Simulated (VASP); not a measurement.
# SiO2 (P3_221) in VASP: single point with PBE

Aim: the single point of SiO2 with PBE.

Everything below comes from runs of VASP 6.6.1. Logs are shortened: lines on timing, memory, paths and dates and some standing lists are left out, and cuts for length are marked.

## 1. The cell of the first run

Symmetry: P3_221, No. 154, trigonal system. Conventional cell: a = 5.021 Å, b = 5.021 Å, c = 5.509 Å, α = 90.00°, β = 90.00°, γ = 120.00°. Within 2.2 Å of Si (site symmetry 2) lie 4 O at 1.63 Å. Si (site symmetry 2) has 4 O at 1.63 Å within 2.2 Å. Within 2.2 Å of O (site symmetry 1) lie 2 Si at 1.63 Å. O (site symmetry 1) has 2 Si at 1.63 Å within 2.2 Å. Within 2.2 Å of O (site symmetry 1) lie 2 Si at 1.63 Å.

## 2. Single point, PBE

Contents of INCAR:

```
  ALGO = Normal
  EDIFF = 1E-6
  ENCUT = 600
  GGA = PE
  GGA_COMPAT = F
  ISIF = 2
  ISMEAR = -1
  ISYM = 0
  LASPH = T
  LCHARG = F
  LREAL = F
  LWAVE = F
  NBANDS = 63
  NELM = 120
  PREC = Accurate
  SIGMA = 0.01
```

Contents of KPOINTS:

```
k-points
0
Gamma
  1 1 2
```

Contents of POSCAR:

```
SiO2
1.0
   -2.5104095100      4.3481568300      5.5092742100
    5.0208190300      0.0000000000      5.5092742100
    2.5104095150      4.3481568250      0.0000000000
Si O
6 12
Direct
    0.4049040000      0.9284293300      0.0715706700
    0.9049040000      0.4284293300      0.5715706700
    0.0000000000      0.0000000000      0.5235253400
    0.5000000000      0.5000000000      0.0235253400
    0.0950960000      0.5715706700      0.9049040000
    0.5950960000      0.0715706700      0.4049040000
    0.0622038000      0.4766467000      0.6819333900
    0.5622038000      0.9766467000      0.1819333900
    0.0640233200      0.8081605100      0.7773965900
    0.5640233200      0.3081605100      0.2773965900
    0.1820486300      0.0234685400      0.2323942700
    0.6820486300      0.5234685400      0.7323942700
    0.3179513700      0.4765314600      0.9379114400
    0.8179513700      0.9765314600      0.4379114400
    0.4359766800      0.6918394900      0.1495804200
    0.9359766800      0.1918394900      0.6495804200
    0.4377962000      0.0233533000      0.7207838900
    0.9377962000      0.5233533000      0.2207838900
```

Potentials or basis: VASP PAW PBE potentials, release 64 (Si, O).

Launch:

```sh
> cat potpaw_PBE.64/Si/POTCAR potpaw_PBE.64/O/POTCAR > POTCAR
> mpirun -np 1 vasp_std > vasp.out
```

OUTCAR:

```text
EDIFF = 1E-6
   ENCUT = 600
   GGA = PE
   ISIF = 2
   ISMEAR = -1
   ISYM = 0
   LASPH = T
   LREAL = F
   NELM = 120
   PREC = Accurate

 ion  position               nearest neighbor table
   1  0.405  0.928  0.072-  11 1.63  17 1.63  15 1.63   8 1.63   4 3.12   3 3.12   6 3.12   6 3.12

   2  0.905  0.428  0.572-  12 1.63  18 1.63  16 1.63   7 1.63   3 3.12   4 3.12   5 3.12   5 3.12

   3  0.000  0.000  0.524-   9 1.63  16 1.63  11 1.63  14 1.63   5 3.12   2 3.12   1 3.12   6 3.12

   4  0.500  0.500  0.024-  10 1.63  15 1.63  12 1.63  13 1.63   6 3.12   1 3.12   2 3.12   5 3.12

   5  0.095  0.572  0.905-  13 1.63   7 1.63   9 1.63  18 1.63   3 3.12   4 3.12   2 3.12   2 3.12

   6  0.595  0.072  0.405-  14 1.63   8 1.63  10 1.63  17 1.63   4 3.12   3 3.12   1 3.12   1 3.12

   7  0.062  0.477  0.682-   5 1.63   2 1.63
   8  0.562  0.977  0.182-   6 1.63   1 1.63
   9  0.064  0.808  0.777-   3 1.63   5 1.63
  10  0.564  0.308  0.277-   4 1.63   6 1.63
  11  0.182  0.023  0.232-   1 1.63   3 1.63
  12  0.682  0.523  0.732-   2 1.63   4 1.63
  13  0.318  0.477  0.938-   5 1.63   4 1.63
  14  0.818  0.977  0.438-   6 1.63   3 1.63
  15  0.436  0.692  0.150-   4 1.63   1 1.63
  16  0.936  0.192  0.650-   3 1.63   2 1.63
  17  0.438  0.023  0.721-   1 1.63   6 1.63
  18  0.938  0.523  0.221-   2 1.63   5 1.63

IMPORTANT INFORMATION: All symmetrisations will be switched off!
NOSYMM: (Re-)initialisation of all symmetry stuff for point group C_1.

----------------------------------------------------------------------------------------

                                     Primitive cell

  volume of cell :     240.5493

  direct lattice vectors                    reciprocal lattice vectors
    -2.510409510  4.348156830  5.509274210    -0.099585346  0.057495626  0.090756056
     5.020819030  0.000000000  5.509274210     0.099585346 -0.057495626  0.090756056
     2.510409515  4.348156825  0.000000000     0.099585346  0.172486879 -0.090756056

  length of vectors
     7.453906764  7.453906764  5.020819028     0.146491126  0.146491126  0.218873540

  position of ions in fractional coordinates (direct lattice)
     0.404904000  0.928429330  0.071570670
     0.904904000  0.428429330  0.571570670
     0.000000000  0.000000000  0.523525340
     0.500000000  0.500000000  0.023525340
     0.095096000  0.571570670  0.904904000
     0.595096000  0.071570670  0.404904000
[... 10 lines left out ...]
     0.437796200  0.023353300  0.720783890
     0.937796200  0.523353300  0.220783890

  ion indices of the primitive-cell ions
   primitive index   ion index
                 1           1
                 2           2
                 3           3
                 4           4
                 5           5
                 6           6
[... 10 lines left out ...]
                17          17
                18          18

----------------------------------------------------------------------------------------

 KPOINTS: k-points

Automatic generation of k-mesh.
 Grid dimensions read from file:
 generate k-points for:    1    1    2

 Generating k-lattice:

  Cartesian coordinates                     Fractional coordinates (reciprocal lattice)
    -0.099585346  0.057495626  0.090756056     1.000000000  0.000000000  0.000000000
     0.099585346 -0.057495626  0.090756056    -0.000000000  1.000000000  0.000000000
     0.049792673  0.086243439 -0.045378028     0.000000000  0.000000000  0.500000000

  Length of vectors
     0.146491126  0.146491126  0.109436770

  Shift w.r.t. Gamma in fractional coordinates (k-lattice)
     0.000000000  0.000000000  0.000000000

 -----------------------------------------------------------------------------
|                                                                             |
|           W    W    AA    RRRRR   N    N  II  N    N   GGGG   !!!           |
|           W    W   A  A   R    R  NN   N  II  NN   N  G    G  !!!           |
|           W    W  A    A  R    R  N N  N  II  N N  N  G       !!!           |
|           W WW W  AAAAAA  RRRRR   N  N N  II  N  N N  G  GGG   !            |
|           WW  WW  A    A  R   R   N   NN  II  N   NN  G    G                |
|           W    W  A    A  R    R  N    N  II  N    N   GGGG   !!!           |
|                                                                             |
|     Your reciprocal lattice and k-lattice belong to different lattice       |
|     classes:                                                                |
|                                                                             |
|        The reciprocal lattice is face-centered orthorhombic,                |
|        whereas your k-lattice is base-centered monoclinic.                  |
|                                                                             |
|     Results are often still useful ...                                      |
|                                                                             |
 -----------------------------------------------------------------------------

 WARNING: IBZKPT: internal override: KBLOWUP is changed to .FALSE.
      ... skipping the blow-up phase ...

 Subroutine IBZKPT returns following result:
 ===========================================

 Found      2 irreducible k-points:

 Following reciprocal coordinates:
            Coordinates               Weight
  0.000000  0.000000  0.000000      1.000000
 -0.000000 -0.000000  0.500000      1.000000
   k-points           NKPTS =      2   k-points in BZ     NKDIM =      2   number of bands    NBANDS=     63
   number of dos      NEDOS =    301   number of ions     NIONS =     18
   total plane-waves  NPLWV = 144000
   dimension x,y,z NGX =    60 NGY =   60 NGZ =   40
   dimension x,y,z NGXF=   120 NGYF=  120 NGZF=   80
   ions per type =               6  12
   NGX,Y,Z   is equivalent  to a cutoff of  13.38, 13.38, 13.24 a.u.
   NGXF,Y,Z  is equivalent  to a cutoff of  26.76, 26.76, 26.49 a.u.
 SYSTEM =  unknown system
   PREC   = accura    normal or accurate (medium, high low for compatibility)
   ISTART =      0    job   : 0-new  1-cont  2-samecut
   ICHARG =      2    charge: 1-file 2-atom 10-const
   ISPIN  =      1    spin polarized calculation?
   LNONCOLLINEAR =      F non collinear calculations
   LSORBIT =      F    spin-orbit coupling
   LASPH  =      T    aspherical Exc in radial PAW
   ENCUT  =  600.0 eV  44.10 Ry    6.64 a.u.  14.89 14.89 10.03*2*pi/ulx,y,z
   NELM   =    120;   NELMIN=  2; NELMDL= -5     # of ELM steps
   EDIFF  = 0.1E-05   stopping-criterion for ELM
   LREAL  =      F    real-space projection
   EDIFFG = 0.1E-04   stopping-criterion for IOM
   NSW    =      0    number of steps for IOM
   IBRION =     -1    ionic relax: 0-MD 1-quasi-New 2-CG
   NFREE  =      0    steps in history (QN), initial steepest desc. (CG)
   ISIF   =      2    stress and relaxation
   ISYM   =      0    0-nonsym 1-usesym 2-fastsym
   POTIM  = 0.5000    time-step for ionic-motion
   TEBEG  =    0.0;   TEEND  =   0.0 temperature during run
   PSTRESS=    0.0 pullay stress
   NELECT =      96.0000    total number of electrons
   NUPDOWN=      -1.0000    fix difference up-down
   EMIN   =  10.00;   EMAX   =-10.00  energy-range for DOS
   EFERMI =   0.00;   METHOD = LEGACY
   ISMEAR =    -1;   SIGMA  =   0.01  broadening in eV -4-tet -1-fermi 0-gaus
   EFERMI_NEDOS =   21; number of points for ismear=-14 and -15
   IALGO  =     38    algorithm
   IMIX   =      4    mixing-type and parameters
     AMIX     =   0.40;   BMIX     =  1.00
     AMIX_MAG =   1.60;   BMIX_MAG =  1.00
  volume/ion in A,a.u.               =      13.36        90.18
  Fermi-wavevector in a.u.,A,eV,Ry     =   1.205306  2.277697 19.766023  1.452762
  Thomas-Fermi vector in A             =   2.341006
   LORBIT       =      0    0 simple, 1 ext, 2 COOP (PROOUT), +10 PAW based schemes
   GGA     = PE    functional components
   LHFCALC =     F    Hartree Fock is set to
   AEXX    =    0.0000 exact exchange contribution
   IVDW    =     0    specifies the selected vdW correction
   LEPSILON=     F    determine dielectric tensor
   LRPA    =     F    only Hartree local field effects (RPA)
 non-spin polarized calculation
  energy-cutoff  :      600.00
  volume of cell :      240.55
 maximum number of plane-waves:      8070
 NGX is ok and might be reduce to    60
   NGX = 29   NGY = 29   NGZ = 21

 number of electron      96.0000000 magnetization

 Free energy of the ion-electron system (eV)
  ---------------------------------------------------
  ext. energy  EPLUGINS =         0.00000000
  ---------------------------------------------------
  free energy    TOTEN  =      -142.24535081 eV

  energy without entropy =     -142.24535081  energy(sigma->0) =     -142.24535081

 E-fermi :   0.7339     XC(G=0):  -8.8955

 val. band max:        0.4904787113   @ k =  -0.0000  -0.0000   0.5000
 cond. band min:       6.3147568417   @ k =   0.0000   0.0000   0.0000
 fundamental gap:      5.8242781303
 Fermi energy:         0.7339052187

 k-point     1 :       0.0000    0.0000    0.0000
  band No.  band energies     occupation
      1     -18.6060      2.00000
      2     -18.0994      2.00000
      3     -17.6834      2.00000
      4     -17.2303      2.00000
      5     -17.1686      2.00000
      6     -17.1652      2.00000
[... 52 lines left out ...]
     59      10.8753      0.00000
     60      11.0136      0.00000

 k-point     2 :      -0.0000   -0.0000    0.5000
  band No.  band energies     occupation
      1     -18.1303      2.00000
      2     -18.1303      2.00000
      3     -17.6929      2.00000
      4     -17.6928      2.00000
      5     -17.1739      2.00000
      6     -17.1739      2.00000
[... 52 lines left out ...]
     59      10.9102      0.00000
     60      10.9102      0.00000
 [bands above 60 left out]

------------------------ aborting loop because EDIFF is reached ----------------------------------------

  FORCE on cell =-STRESS in cart. coord.  units (eV):
  Direction    XX          YY          ZZ          XY          YZ          ZX
  --------------------------------------------------------------------------------------
  -------------------------------------------------------------------------------------
  Total       -0.6863213     -0.6774001     -0.4591322      0.0283852     -0.0387604     -0.0989128
  in kB       -4.5712385     -4.5118192     -3.0580471      0.1890591     -0.2581631     -0.6588078
  external PRESSURE =      -4.0470349 kB  Pullay stress =       0.0000000 kB

 VOLUME and BASIS-vectors are now :
 -----------------------------------------------------------------------------
  energy-cutoff  :      600.00
  volume of cell :      240.55
      direct lattice vectors                 reciprocal lattice vectors
    -2.510409510  4.348156830  5.509274210    -0.099585346  0.057495626  0.090756056
     5.020819030  0.000000000  5.509274210     0.099585346 -0.057495626  0.090756056
     2.510409515  4.348156825  0.000000000     0.099585346  0.172486879 -0.090756056

 POSITION                                       TOTAL-FORCE (eV/Angst)
 -----------------------------------------------------------------------------------
      3.82467      2.07179      7.34570        -0.000792      0.030013     -0.001052
      1.31426      6.41994      7.34570        -0.000793      0.029949     -0.001021
      1.31426      2.27637      0.00000         0.019129     -0.011495     -0.006690
      1.31426      2.27637      5.50927         0.019167     -0.011485     -0.006660
      4.90270      4.34816      3.67285        -0.047711     -0.019398      0.018770
     -0.11812      4.34816      3.67285        -0.047775     -0.019415      0.018795
[... 10 lines left out ...]
      0.82767      5.03769      2.54060         0.006146      0.044232     -0.000717
      0.82767      5.03769      8.04987         0.006048      0.044324     -0.000609
 -----------------------------------------------------------------------------------
    total drift:                               -0.000339     -0.000936      0.000583

  FREE ENERGIE OF THE ION-ELECTRON SYSTEM (eV)
  ---------------------------------------------------
  free  energy   TOTEN  =      -142.2453508141 eV

  energy  without entropy=     -142.2453508141  energy(sigma->0) =     -142.24535081
```

Wall time 43 s (1 thread of Intel Xeon 8481C, shared host); peak memory 0.36 GiB.

What came out:

```yaml
Free_energy: -142.2454 eV
Pressure: -0.4 GPa
Largest_force: 0.111 eV/Å
Band_gap_on_the_k_mesh: 5.82 eV
```

Forces in eV/Å, atoms in the order of the input:
```
Si  -0.001  0.030 -0.001
Si  -0.001  0.030 -0.001
Si   0.019 -0.011 -0.007
Si   0.019 -0.011 -0.007
Si  -0.048 -0.019  0.019
Si  -0.048 -0.019  0.019
O   -0.018 -0.010  0.002
O   -0.017 -0.010  0.002
O   -0.019  0.034  0.017
O   -0.019  0.034  0.017
O   -0.033  0.007 -0.023
O   -0.033  0.007 -0.023
O    0.098  0.036  0.005
O    0.098  0.036  0.005
O   -0.006 -0.110 -0.011
O   -0.006 -0.110 -0.011
O    0.006  0.044 -0.001
O    0.006  0.044 -0.001
```

Caveat: the k points lie up to 0.92 Å⁻¹ apart.
